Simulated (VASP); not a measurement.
A run of VASP 6.6.1 is set up as follows.

Contents of INCAR:

```
SYSTEM = Mg3CdSe2O2
ALGO = Normal
EDIFF = 1E-6
ENCUT = 600
GGA = PE
GGA_COMPAT = .FALSE.
ISIF = 2
ISMEAR = 0
LASPH = .TRUE.
LCHARG = .FALSE.
LREAL = .FALSE.
LWAVE = .FALSE.
NBANDS = 31
NELM = 120
PREC = Accurate
SIGMA = 0.15
```

KPOINTS

```
k-points
0
G
  3 3 3
  0 0 0
```

File POSCAR:

```
Mg3CdSe2O2
1.0
   -2.7083163903      2.7083163903      5.1605728895
    2.7083163903     -2.7083163903      5.1605728895
    2.7083163903      2.7083163903     -5.1605728895
Mg Cd Se O
3 1 2 2
Direct
    0.6815842733      0.6815842733      0.0000000000
    0.3184157267      0.3184157267      0.0000000000
    0.0000000000      0.0000000000      0.0000000000
    0.7500000000      0.2500000000      0.5000000000
    0.4751036027      0.9751036027      0.5000000000
    0.0248963973      0.5248963973      0.5000000000
    0.2500000000      0.7500000000      0.5000000000
    0.5000000000      0.5000000000      0.0000000000
```

Potentials or basis: VASP PAW PBE potentials, release 64 (Mg, Cd, Se, O).

Run with:

```sh
$ cat potpaw_PBE.64/Mg/POTCAR potpaw_PBE.64/Cd/POTCAR potpaw_PBE.64/Se/POTCAR potpaw_PBE.64/O/POTCAR > POTCAR
$ mpirun -np 1 vasp_std > vasp.out
```

Question: Predict the pressure.

Answer: -0.2 GPa.

Question: Estimate the band gap on the k mesh.

Answer: Zero (bands 21 and 22 overlap by 0.84 eV).

Question: What does it give for the largest force?

Answer: 0.067 eV/Å.

Forces on the atoms (eV/Å):
```
Mg   0.000  0.000  0.067
Mg   0.000  0.000 -0.067
Mg   0.000  0.000  0.000
Cd   0.000  0.000  0.000
Se   0.000  0.000  0.059
Se   0.000  0.000 -0.059
O    0.000  0.000  0.000
O    0.000  0.000  0.000
```

Caveat: the k points lie up to 0.44 Å⁻¹ apart, too coarse for converged energies and pressures of a metal.

Timing: the PBE single point behind this (8 atoms in its input) took 1.7 min (wall time) on one MPI rank of AMD EPYC (Zen 3). The host was shared with other jobs, which can slow a run.
